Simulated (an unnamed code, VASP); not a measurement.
Two plane-wave programs on Se

File INCAR:

```
ALGO = Normal
EDIFF = 1E-8
ENCUT = 520
GGA = PE
ISIF = 2
ISMEAR = -1
LASPH = T
LCHARG = F
LEFG = T
LREAL = F
LWAVE = F
NBANDS = 13
NELM = 100
PREC = Accurate
SIGMA = 0.03
```

KPOINTS

```
k-points
0
Gamma
  19 19 10
```

File POSCAR:

```
Se
1.0
    3.6837962081      0.0000000000      0.0000000000
   -1.8418981040      3.1902610986      0.0000000000
    0.0000000000      0.0000000000      3.8128102661
Se
2
Direct
    0.3333333333      0.6666666667      0.2500000000
    0.6666666667      0.3333333333      0.7500000000
```

Input for the unnamed code:

```yaml
crystal:
  lattice:
    - [3.6837962081, 0.0, 0.0]
    - [-1.841898104, 3.1902610986, 0.0]
    - [0.0, 0.0, 3.8128102661]
  atoms:
    - { symbol: Se, position: [0.3333333333, 0.6666666667, 0.25] }
    - { symbol: Se, position: [0.6666666667, 0.3333333333, 0.75] }
kpoints:
  mp_grid: { grid: [19, 19, 10] }
  band_path:
    path:
      - [0.0, 0.0, 0.0]
      - [0.5, 0.0, 0.0]
      - [0.3333333333, 0.3333333333, 0.0]
      - [0.0, 0.0, 0.0]
      - [0.0, 0.0, 0.5]
      - [0.5, 0.0, 0.5]
      - [0.3333333333, 0.3333333333, 0.5]
      - [0.0, 0.0, 0.5]
      - [0.5, 0.0, 0.5]
    npoints: 14
scf:
  occupations: { method: fermi_dirac, width: 0.03 }
hamiltonian:
  xc: pbe
  pseudopotentials: { kind: paw }
output:
  forces: true
  stress: true
  eigenvalues: true
  efg: { contact_densities: true }
  populations: true
  bader: true
  dos: { projected: true, de: 0.2, e_range: [-14, 8] }
  write_density: true
  write_potential: true
  elf: true
  volumetric_format: npy
```

Alike in both runs: task electric field gradients; functional PBE; k mesh 19 × 19 × 10; occupations fermi-dirac, width 0.03 eV; no spin polarisation.

|  | VASP | unnamed code |
| --- | --- | --- |
| version | VASP 6.6.1 | unnamed code |
| potentials or method | VASP PAW PBE potentials, release 64 (Se) | PAW with the unnamed code's default frozen-core files, scalar-relativistic |
| plane-wave cutoff (eV) | 520 | 420 |
| valence electrons in the cell | 12 | 32 |

The unnamed code gave:

```
pressure (GPa)                                       : 0.0
size of Vzz on the site where it differs most (V/Å²) : 128.8
```

Problem. What did VASP give for the same quantities?

Solution. Pressure (GPa): 0.0; size of Vzz on the site where it differs most (V/Å²): 125.2.

VASP's potentials hold 12 valence electrons a cell and the unnamed code's 32, so a difference there can come from the potentials and not from the codes.

Time and hardware:

- unnamed code: 26 s of wall time on 1 thread of an Intel Xeon Platinum 8259CL (Skylake/Cascade Lake), started by `dft run input.yaml --threads 1 --pin off --max-ram 2048MiB --backend cpu --events-out ev --progress --plain --runs-dir out`.

Each run was timed once on a shared host, so it is rough. A time includes anything else that the run computed. The unnamed code was a development build. These times show the scale of the cost.
